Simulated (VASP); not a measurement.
# Al3Ni4F in VASP: single point with PBEsol

Aim: the single point of Al3Ni4F with PBEsol.

Everything below comes from runs of VASP 6.6.1. Logs are shortened: lines on timing, memory, paths and dates and some standing lists are left out, and cuts for length are marked.

### Step 1. The cell of the first run

The cell holds a slab with vacuum, 8 atoms: a = 2.862 Å, b = 2.862 Å, c = 27.586 Å, α = 90.00°, β = 90.00°, γ = 90.00°.

### Step 2. Single point, PBEsol

The input, INCAR:

```
ALGO = Normal ; DIPOL = 0.5 0.5 0.485
EDIFF = 1E-6 ; ENCUT = 520
GGA = PS ; GGA_COMPAT = F
IDIPOL = 3 ; ISIF = 2
ISMEAR = 0 ; LASPH = T
LCHARG = F ; LDIPOL = T
LREAL = F ; LWAVE = F
NBANDS = 54 ; NELM = 120
NELMDL = -8 ; PREC = Accurate
SIGMA = 0.1
```

The input, KPOINTS:

```
k-points
0
Gamma
  10 10 1
```

The input, POSCAR:

```
Al3Ni4F
1.0
    2.8621655520      0.0000000000      0.0000000000
    0.0000000000      2.8621655520      0.0000000000
    0.0000000000      0.0000000000     27.5864966560
Ni Al F
4 3 1
Direct
    0.5000000000      0.5000000000      0.3081217636
    0.5000000000      0.5000000000      0.4118741750
    0.5000000000      0.5000000000      0.5143263380
    0.5000000000      0.5000000000      0.6096109209
    0.0000000000      0.0000000000      0.3599979693
    0.0000000000      0.0000000000      0.4627097749
    0.0000000000      0.0000000000      0.5668039471
    0.0000000000      0.0000000000      0.6466711625
```

Potentials or basis: VASP PAW PBE potentials, release 64 (Ni_sv_GW, Al, F).

Launch:

```sh
$ cat potpaw_PBE.64/Ni_sv_GW/POTCAR potpaw_PBE.64/Al/POTCAR potpaw_PBE.64/F/POTCAR > POTCAR
$ mpirun -np 1 vasp_std > vasp.out
```

OUTCAR:

```text
EDIFF = 1E-6
   ENCUT = 520
   GGA = PS
   ISIF = 2
   ISMEAR = 0
   LASPH = T
   LREAL = F
   NELM = 120
   NELMDL = -8
   PREC = Accurate

 ion  position               nearest neighbor table
   1  0.500  0.500  0.308-   5 2.48   5 2.48   5 2.48   5 2.48
   2  0.500  0.500  0.412-   6 2.46   6 2.46   6 2.46   6 2.46   5 2.48   5 2.48   5 2.48   5 2.48

   3  0.500  0.500  0.514-   6 2.47   6 2.47   6 2.47   6 2.47   7 2.49   7 2.49   7 2.49   7 2.49
                             4 2.63
   4  0.500  0.500  0.610-   8 2.27   8 2.27   8 2.27   8 2.27   7 2.34   7 2.34   7 2.34   7 2.34
                             3 2.63
   5  0.000  0.000  0.360-   1 2.48   1 2.48   1 2.48   1 2.48   2 2.48   2 2.48   2 2.48   2 2.48
                             6 2.83
   6  0.000  0.000  0.463-   2 2.46   2 2.46   2 2.46   2 2.46   3 2.47   3 2.47   3 2.47   3 2.47
                             5 2.83   7 2.87
   7  0.000  0.000  0.567-   8 2.20   4 2.34   4 2.34   4 2.34   4 2.34   3 2.49   3 2.49   3 2.49
                             3 2.49   6 2.87
   8  0.000  0.000  0.647-   7 2.20   4 2.27   4 2.27   4 2.27   4 2.27

  LATTYP: Found a simple tetragonal cell.
 ALAT       =     2.8621655520
 C/A-ratio  =     9.6383301926

  Lattice vectors:

 A1 = (   2.8621655520,   0.0000000000,   0.0000000000)
 A2 = (   0.0000000000,   2.8621655520,   0.0000000000)
 A3 = (   0.0000000000,   0.0000000000,  27.5864966560)

Analysis of symmetry for initial positions (statically):
=====================================================================
 Subroutine PRICEL returns:
 Original cell was already a primitive cell.

 Routine SETGRP: Setting up the symmetry group for a
 simple tetragonal supercell.

 Subroutine GETGRP returns: Found  8 space group operations
 (whereof  8 operations were pure point group operations)
 out of a pool of 16 trial point group operations.

The static configuration has the point symmetry C_4v.

Analysis of symmetry for dynamics (positions and initial velocities):
=====================================================================
 Subroutine PRICEL returns:
 Original cell was already a primitive cell.

 Routine SETGRP: Setting up the symmetry group for a
 simple tetragonal supercell.

 Subroutine GETGRP returns: Found  8 space group operations
 (whereof  8 operations were pure point group operations)
 out of a pool of 16 trial point group operations.

The dynamic configuration has the point symmetry C_4v.

 Subroutine INISYM returns: Found  8 space group operations
 (whereof  8 operations are pure point group operations),
 and found     1 'primitive' translations

----------------------------------------------------------------------------------------

                                     Primitive cell

  volume of cell :     225.9884

  direct lattice vectors                    reciprocal lattice vectors
     2.862165552  0.000000000  0.000000000     0.349385800  0.000000000  0.000000000
     0.000000000  2.862165552  0.000000000     0.000000000  0.349385800  0.000000000
     0.000000000  0.000000000 27.586496656     0.000000000  0.000000000  0.036249619

  length of vectors
     2.862165552  2.862165552 27.586496656     0.349385800  0.349385800  0.036249619

  position of ions in fractional coordinates (direct lattice)
     0.500000000  0.500000000  0.308121764
     0.500000000  0.500000000  0.411874175
     0.500000000  0.500000000  0.514326338
     0.500000000  0.500000000  0.609610921
     0.000000000  0.000000000  0.359997969
     0.000000000  0.000000000  0.462709775
     0.000000000  0.000000000  0.566803947
     0.000000000  0.000000000  0.646671162

  ion indices of the primitive-cell ions
   primitive index   ion index
                 1           1
                 2           2
                 3           3
                 4           4
                 5           5
                 6           6
                 7           7
                 8           8

----------------------------------------------------------------------------------------

 KPOINTS: k-points

Automatic generation of k-mesh.
 Grid dimensions read from file:
 generate k-points for:   10   10    1

 Generating k-lattice:

  Cartesian coordinates                     Fractional coordinates (reciprocal lattice)
     0.034938580  0.000000000  0.000000000     0.100000000  0.000000000  0.000000000
     0.000000000  0.034938580  0.000000000     0.000000000  0.100000000  0.000000000
     0.000000000  0.000000000  0.036249619     0.000000000  0.000000000  1.000000000

  Length of vectors
     0.034938580  0.034938580  0.036249619

  Shift w.r.t. Gamma in fractional coordinates (k-lattice)
     0.000000000  0.000000000  0.000000000

 Subroutine IBZKPT returns following result:
 ===========================================

 Found     21 irreducible k-points:

 Following reciprocal coordinates:
            Coordinates               Weight
  0.000000  0.000000  0.000000      1.000000
  0.100000  0.000000  0.000000      4.000000
  0.200000  0.000000  0.000000      4.000000
  0.300000  0.000000  0.000000      4.000000
  0.400000  0.000000  0.000000      4.000000
  0.500000  0.000000  0.000000      2.000000
[... 13 lines left out ...]
  0.500000  0.400000  0.000000      4.000000
  0.500000  0.500000  0.000000      1.000000
   k-points           NKPTS =     21   k-points in BZ     NKDIM =     21   number of bands    NBANDS=     54
   number of dos      NEDOS =    301   number of ions     NIONS =      8
   total plane-waves  NPLWV = 120960
   dimension x,y,z NGX =    24 NGY =   24 NGZ =  210
   dimension x,y,z NGXF=    48 NGYF=   48 NGZF=  420
   ions per type =               4   3   1
   NGX,Y,Z   is equivalent  to a cutoff of  13.94, 13.94, 12.66 a.u.
   NGXF,Y,Z  is equivalent  to a cutoff of  27.88, 27.88, 25.31 a.u.
 SYSTEM =  unknown system
   PREC   = accura    normal or accurate (medium, high low for compatibility)
   ISTART =      0    job   : 0-new  1-cont  2-samecut
   ICHARG =      2    charge: 1-file 2-atom 10-const
   ISPIN  =      1    spin polarized calculation?
   LNONCOLLINEAR =      F non collinear calculations
   LSORBIT =      F    spin-orbit coupling
   LASPH  =      T    aspherical Exc in radial PAW
   ENCUT  =  520.0 eV  38.22 Ry    6.18 a.u.   5.32  5.32 51.29*2*pi/ulx,y,z
   NELM   =    120;   NELMIN=  2; NELMDL= -8     # of ELM steps
   EDIFF  = 0.1E-05   stopping-criterion for ELM
   LREAL  =      F    real-space projection
   EDIFFG = 0.1E-04   stopping-criterion for IOM
   NSW    =      0    number of steps for IOM
   IBRION =     -1    ionic relax: 0-MD 1-quasi-New 2-CG
   NFREE  =      0    steps in history (QN), initial steepest desc. (CG)
   ISIF   =      2    stress and relaxation
   ISYM   =      2    0-nonsym 1-usesym 2-fastsym
   POTIM  = 0.5000    time-step for ionic-motion
   TEBEG  =    0.0;   TEEND  =   0.0 temperature during run
   PSTRESS=    0.0 pullay stress
   NELECT =      88.0000    total number of electrons
   NUPDOWN=      -1.0000    fix difference up-down
   EMIN   =  10.00;   EMAX   =-10.00  energy-range for DOS
   EFERMI =   0.00;   METHOD = LEGACY
   ISMEAR =     0;   SIGMA  =   0.10  broadening in eV -4-tet -1-fermi 0-gaus
   EFERMI_NEDOS =   21; number of points for ismear=-14 and -15
   IALGO  =     38    algorithm
   IMIX   =      4    mixing-type and parameters
     AMIX     =   0.40;   BMIX     =  1.00
     AMIX_MAG =   1.60;   BMIX_MAG =  1.00
  volume/ion in A,a.u.               =      28.25       190.63
  Fermi-wavevector in a.u.,A,eV,Ry     =   1.195475  2.259120 19.444897  1.429160
  Thomas-Fermi vector in A             =   2.331439
   LORBIT       =      0    0 simple, 1 ext, 2 COOP (PROOUT), +10 PAW based schemes
   GGA     = PS    functional components
   LHFCALC =     F    Hartree Fock is set to
   AEXX    =    0.0000 exact exchange contribution
   IVDW    =     0    specifies the selected vdW correction
   LEPSILON=     F    determine dielectric tensor
   LRPA    =     F    only Hartree local field effects (RPA)
 non-spin polarized calculation
 Gauss-broadening in eV      SIGMA  =   0.10
  energy-cutoff  :      520.00
  volume of cell :      225.99
 maximum number of plane-waves:      6141
 NGX is ok and might be reduce to    24
   NGX = 11   NGY = 11   NGZ =103

 dipolmoment           0.000000      0.000000     -0.041070 electrons x Angstroem

 number of electron      88.0000068 magnetization

 dipolmoment           0.000000      0.000000      0.087683 electrons x Angstroem

 Free energy of the ion-electron system (eV)
  ---------------------------------------------------
  ext. energy  EPLUGINS =         0.00000000
  ---------------------------------------------------
  free energy    TOTEN  =       -46.71686079 eV

  energy without entropy =      -46.69836345  energy(sigma->0) =      -46.70761212

 E-fermi :  -0.0785     XC(G=0):  -5.5477

 val. band max:       -0.1464851816   @ k =   0.5000   0.1000   0.0000
 cond. band min:      -0.0684897442   @ k =   0.5000   0.3000   0.0000
 fundamental gap:      0.0779954373
 Fermi energy:        -0.0785437454

 k-point     1 :       0.0000    0.0000    0.0000
  band No.  band energies     occupation
      1    -103.1949      2.00000
      2    -103.0920      2.00000
      3    -102.2603      2.00000
      4    -102.2147      2.00000
      5     -63.8062      2.00000
      6     -63.7312      2.00000
[... 46 lines left out ...]
     53       6.7190      0.00000
     54       7.3970      0.00000

 k-point     2 :       0.1000    0.0000    0.0000
  band No.  band energies     occupation
      1    -103.1948      2.00000
      2    -103.0919      2.00000
      3    -102.2602      2.00000
      4    -102.2146      2.00000
      5     -63.8060      2.00000
      6     -63.7338      2.00000
[... 46 lines left out ...]
     53       6.3060      0.00000
     54       6.9196      0.00000
[... 1024 lines left out ...]
     53       4.2154      0.00000
     54       4.7019      0.00000

 k-point    21 :       0.5000    0.5000    0.0000
  band No.  band energies     occupation
      1    -103.1915      2.00000
      2    -103.0886      2.00000
      3    -102.2570      2.00000
      4    -102.2112      2.00000
      5     -63.8018      2.00000
      6     -63.7536      2.00000
[... 46 lines left out ...]
     53       3.7249      0.00000
     54       4.0713      0.00000

------------------------ aborting loop because EDIFF is reached ----------------------------------------

 vacuum level on the upper side and lower side of the slab       (xc-potential included)         0.834        -1.066

  FORCE on cell =-STRESS in cart. coord.  units (eV):
  Direction    XX          YY          ZZ          XY          YZ          ZX
  --------------------------------------------------------------------------------------
  -------------------------------------------------------------------------------------
  Total       -1.7061583     -1.7061583     -1.6043586      0.0000000      0.0000000      0.0000000
  in kB      -12.0960580    -12.0960580    -11.3743338      0.0000000      0.0000000      0.0000000
  external PRESSURE =     -11.8554832 kB  Pullay stress =       0.0000000 kB

 VOLUME and BASIS-vectors are now :
 -----------------------------------------------------------------------------
  energy-cutoff  :      520.00
  volume of cell :      225.99
      direct lattice vectors                 reciprocal lattice vectors
     2.862165552  0.000000000  0.000000000     0.349385800  0.000000000  0.000000000
     0.000000000  2.862165552  0.000000000     0.000000000  0.349385800  0.000000000
     0.000000000  0.000000000 27.586496656     0.000000000  0.000000000  0.036249619

 POSITION                                       TOTAL-FORCE (eV/Angst)
 -----------------------------------------------------------------------------------
      1.43108      1.43108      8.50000         0.000000      0.000000      0.720198
      1.43108      1.43108     11.36217         0.000000     -0.000000      0.339331
      1.43108      1.43108     14.18846         0.000000     -0.000000     -0.014610
      1.43108      1.43108     16.81703         0.000000     -0.000000      0.017236
      0.00000      0.00000      9.93108         0.000000     -0.000000     -1.068471
      0.00000      0.00000     12.76454         0.000000     -0.000000     -0.002968
      0.00000      0.00000     15.63614         0.000000     -0.000000     -0.004076
      0.00000      0.00000     17.83939         0.000000     -0.000000      0.013360
 -----------------------------------------------------------------------------------
    total drift:                                0.000000     -0.000000      0.002497

  FREE ENERGIE OF THE ION-ELECTRON SYSTEM (eV)
  ---------------------------------------------------
  free  energy   TOTEN  =       -46.7168607939 eV

  energy  without entropy=      -46.6983634457  energy(sigma->0) =      -46.70761212

 vacuum level on the upper side and lower side of the slab         6.438         4.513
```

It took 11 min on 1 thread of Intel Xeon Platinum 8488C (Sapphire Rapids), shared host; peak memory 0.48 GiB.

What came out:

* Free energy: -46.7169 eV
* Largest force: 1.068 eV/Å
* Band gap on the k mesh: zero (bands 44 and 45 overlap by 0.78 eV)

Forces in eV/Å, atoms in the order of the input:
```
Ni   0.000  0.000  0.720
Ni   0.000  0.000  0.339
Ni   0.000  0.000 -0.015
Ni   0.000  0.000  0.017
Al   0.000  0.000 -1.068
Al   0.000  0.000 -0.003
Al   0.000  0.000 -0.004
F    0.000  0.000  0.013
```

Caveat: the PAW data sets were made with another functional, which shifts forces and pressure a little; the run has no spin polarisation. Spin polarisation is off, so any magnetic state and its effect on volume and gap are missing.

The gap in the log of VASP goes by the Fermi energy; the results here count the filled bands.